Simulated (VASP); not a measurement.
# Si (a cell with a defect) in VASP: notebook, part 2 of 2

VASP 6.6.1.

## (4) Single point, PBE+D3(BJ)

INCAR reads:

```
PREC = Accurate
ENCUT = 520
EDIFF = 1E-7
ISMEAR = -1
SIGMA = 0.02
LREAL = Auto
LASPH = True
NELM = 100
ALGO = Normal
ISIF = 2
LWAVE = False
LCHARG = True
GGA = PE
IVDW = 12
LELF = True
LVHAR = True
NBANDS = 48
```

KPOINTS reads:

```
regular mesh
0
Gamma
  2 2 2
```

POSCAR reads:

```
Si
1.0
    0.0000000000      5.4300000000      5.4300000000
    5.4300000000      0.0000000000      5.4300000000
    5.4300000000      5.4300000000      0.0000000000
Si
17
Direct
   -0.0588397790      0.0542541436      0.0355616943
    0.0652209945      0.1801012891      0.1343554328
   -0.0322191529      0.0427163904      0.4879465930
    0.0925414365      0.2042357274      0.5931491713
   -0.0220810313      0.5628176796     -0.0423756906
    0.1068508287      0.6872928177      0.0945488029
   -0.0602854512      0.5794935543      0.4622191529
    0.1065745856      0.6508655617      0.5918047882
    0.4849631676      0.0671178637     -0.0619613260
    0.5913075506      0.1731307551      0.0987292818
    0.4527900552      0.0728084715      0.4540976059
    0.6186740331      0.1800920810      0.5306077348
    0.4626611418      0.5566942910     -0.0270810313
    0.5944014733      0.7102578269      0.0762246777
    0.4912523020      0.5554880295      0.4522467772
    0.5613996317      0.6799447514      0.6155432781
    0.2253867403      0.2422375691      0.7700828729
```

Launch:

```bash
$ cat potpaw_PBE.64/Si/POTCAR > POTCAR
$ mpirun -np 1 vasp_std > vasp.out
```

Wall time 2.6 min (1 thread of Intel Xeon Platinum 8488C (Sapphire Rapids), shared host); peak memory 0.47 GiB.

It converged, with:

```
Free energy                : -91.7240 eV
Pressure                   : 3.6 GPa
Largest force              : 2.569 eV/Å
Band gap on the k mesh     : zero (bands 34 and 35 overlap by 0.26 eV)
Dispersion energy per atom : -0.332 eV
```

Forces on the atoms (eV/Å):
```
Si  -2.188 -0.770 -0.073
Si   1.075  0.527  1.862
Si   0.100  2.024 -0.145
Si  -0.095 -1.600 -2.007
Si   1.044  0.323 -0.428
Si   0.291 -1.405 -1.248
Si  -0.051  0.514 -0.217
Si   0.183 -0.175  0.992
Si   0.404 -0.329  0.560
Si  -0.031 -1.747  0.351
Si  -1.118  0.701 -1.626
Si   1.476  0.623  0.679
Si   0.264  1.880  0.435
Si  -1.277  0.774 -0.821
Si  -0.310 -1.021 -0.854
Si  -0.232 -0.614  1.784
Si   0.465  0.297  0.757
```

Stress tensor (GPa, compression positive):
```
 3.07  2.08 -1.05
 2.08  4.66  1.58
-1.05  1.58  2.94
```

Levels at points of the mesh, in eV from the Fermi level:
```tsv
k point	band 30	band 31	band 32	band 33	band 34	band 35	band 36	band 37	band 38	band 39
(0.00, 0.00, 0.00)	-1.41	-0.76	-0.68	-0.58	-0.39	-0.18	0.04	0.32	0.44	0.54
(0.50, 0.00, 0.00)	-1.51	-1.26	-1.04	-0.78	-0.07	0.27	0.72	0.79	0.96	1.31
(0.00, 0.50, 0.00)	-1.50	-1.33	-1.03	-0.77	-0.25	0.11	0.86	0.87	1.02	1.18
(0.00, 0.00, 0.50)	-1.37	-1.22	-1.10	-0.94	-0.20	0.47	0.70	0.82	1.10	1.37
(0.50, 0.50, 0.50)	-1.60	-1.36	-1.05	-0.89	-0.18	-0.02	0.83	1.05	1.13	1.24
(0.50, 0.50, 0.00)	-1.99	-1.77	-1.55	-0.54	-0.02	0.74	1.06	1.25	1.44	1.90
(0.00, 0.50, 0.50)	-1.94	-1.75	-1.42	-0.70	0.01	0.62	1.26	1.28	1.38	1.90
(0.50, 0.00, 0.50)	-1.89	-1.70	-1.60	-1.06	0.07	0.59	1.11	1.21	1.37	2.00
```

Caveat: the k points lie up to 0.50 Å⁻¹ apart.

## (5) Single point, PBE+D3(BJ)

INCAR reads:

```
SYSTEM = Si
PREC     = Accurate       ! precision mode
ENCUT    = 520            ! plane-wave cutoff, eV
EDIFF    = 1E-6           ! SCF threshold, eV
ISMEAR   = -1             ! smearing method
SIGMA    = 0.02           ! smearing width, eV
LREAL    = Auto         
LASPH    = .TRUE.         ! aspherical terms in the spheres
NELM     = 80             ! most SCF steps
ALGO     = Normal         ! electronic algorithm
ISIF     = 2              ! what is computed and relaxed
LWAVE    = .FALSE.        ! write WAVECAR
LCHARG   = .TRUE.         ! write CHGCAR
GGA      = PE             ! functional
IVDW     = 12             ! dispersion correction
LELF     = .TRUE.         ! ELF
LVHAR    = .TRUE.       
NBANDS   = 48             ! bands
```

KPOINTS reads:

```
regular mesh
0
G
  2 2 2
  0 0 0
```

POSCAR reads:

```
Si
1.0
    0.0000000000      5.4300000000      5.4300000000
    5.4300000000      0.0000000000      5.4300000000
    5.4300000000      5.4300000000      0.0000000000
Si
17
Direct
   -0.0783701657      0.1091804788     -0.0612062615
   -0.0979097606      0.2696408840      0.1808563536
    0.0064732965      0.0097882136      0.4458287293
    0.0488950276      0.2516390424      0.4903683241
    0.0033057090      0.5983333333     -0.0422559853
    0.1189779006      0.7548158379      0.0684069982
   -0.0840699816      0.6128545120      0.4255801105
    0.0955064457      0.6306445672      0.5942541436
    0.4822099448      0.0718047882     -0.0854327808
    0.5537661142      0.1605985267      0.1186279926
    0.4236648250      0.1147513812      0.4724677716
    0.6294475138      0.2346224678      0.5320810313
    0.4506169429      0.5581491713     -0.0189779006
    0.6267219153      0.6769981584      0.0843830571
    0.4642357274      0.6054511971      0.4358195212
    0.5476243094      0.7104419890      0.6374769797
    0.1777255985      0.2663996317      0.8428453039
```

Launch:

```bash
$ cat potpaw_PBE.64/Si/POTCAR > POTCAR
$ mpirun -np 1 vasp_std > vasp.out
```

Wall time 2.3 min (1 thread of Intel Xeon Platinum 8488C (Sapphire Rapids), shared host); peak memory 0.47 GiB.

The run converged. Its results:

* Free energy: -90.5766 eV
* Pressure: 0.7 GPa
* Largest force: 3.869 eV/Å
* Band gap on the k mesh: zero (bands 34 and 35 overlap by 0.17 eV)
* Dispersion energy per atom: -0.332 eV

Forces in eV/Å, atoms in the order of the input:
```
Si  -0.312 -0.651  0.948
Si  -0.397 -1.354  0.650
Si   0.014  0.837 -0.622
Si   0.672  1.857 -0.107
Si   0.037 -0.686 -0.458
Si   1.393 -1.561 -1.623
Si   0.561  0.584  0.049
Si  -0.233  0.346  0.328
Si  -0.685  1.522  0.004
Si   0.004 -1.052  1.181
Si   0.412  0.919 -0.732
Si  -0.083  0.096 -1.255
Si  -0.591  3.624 -0.034
Si  -0.853 -1.612  0.673
Si   1.622  0.997 -0.835
Si  -1.550 -2.915  2.018
Si  -0.012 -0.950 -0.186
```

Stress tensor (GPa, compression positive):
```
 0.52 -0.86 -2.82
-0.86  1.87 -2.03
-2.82 -2.03 -0.40
```

Levels at points of the mesh, in eV from the Fermi level:
| k point | band 31 | band 32 | band 33 | band 34 | band 35 | band 36 | band 37 | band 38 |
| --- | --- | --- | --- | --- | --- | --- | --- | --- |
| (0.00, 0.00, 0.00) | -1.00 | -0.65 | -0.55 | -0.17 | -0.01 | 0.02 | 0.38 | 0.43 |
| (0.50, 0.00, 0.00) | -0.92 | -0.67 | -0.64 | -0.30 | 0.03 | 0.38 | 1.05 | 1.09 |
| (0.00, 0.50, 0.00) | -1.34 | -0.85 | -0.75 | -0.28 | 0.27 | 0.57 | 0.77 | 0.93 |
| (0.00, 0.00, 0.50) | -1.02 | -0.81 | -0.53 | -0.43 | 0.31 | 0.48 | 0.65 | 0.80 |
| (0.50, 0.50, 0.50) | -1.08 | -0.99 | -0.67 | -0.16 | 0.34 | 0.75 | 0.80 | 0.93 |
| (0.50, 0.50, 0.00) | -1.32 | -0.99 | -0.86 | -0.20 | 0.74 | 0.85 | 1.09 | 1.37 |
| (0.00, 0.50, 0.50) | -1.30 | -1.12 | -0.83 | -0.16 | 0.65 | 0.88 | 1.28 | 1.62 |
| (0.50, 0.00, 0.50) | -1.40 | -1.27 | -0.90 | 0.16 | 0.53 | 0.73 | 1.35 | 1.57 |

Caveat: the k points lie up to 0.50 Å⁻¹ apart.

## (6) The runs side by side

```tsv
task	cell	gap on the mesh (eV)	pressure (GPa)	largest force (eV/Å)
molecular dynamics	as given, atomic positions A	-	-	-
single point	as given, atomic positions B	none	0.9	2.90
single point	as given, atomic positions C	none	3.6	2.57
single point	as given, atomic positions A	none	0.7	3.87
```

Alike in all rows: level PBE+D3(BJ); potentials or basis VASP PAW PBE potentials, release 64 (Si); no spin polarisation; k mesh 2 × 2 × 2; cutoff (eV) 520; smearing fermi-dirac 0.02 eV.

Caveats: all runs use coarse meshes.

Total energies depend on the potentials used, so only differences within one code and one set of settings carry meaning.
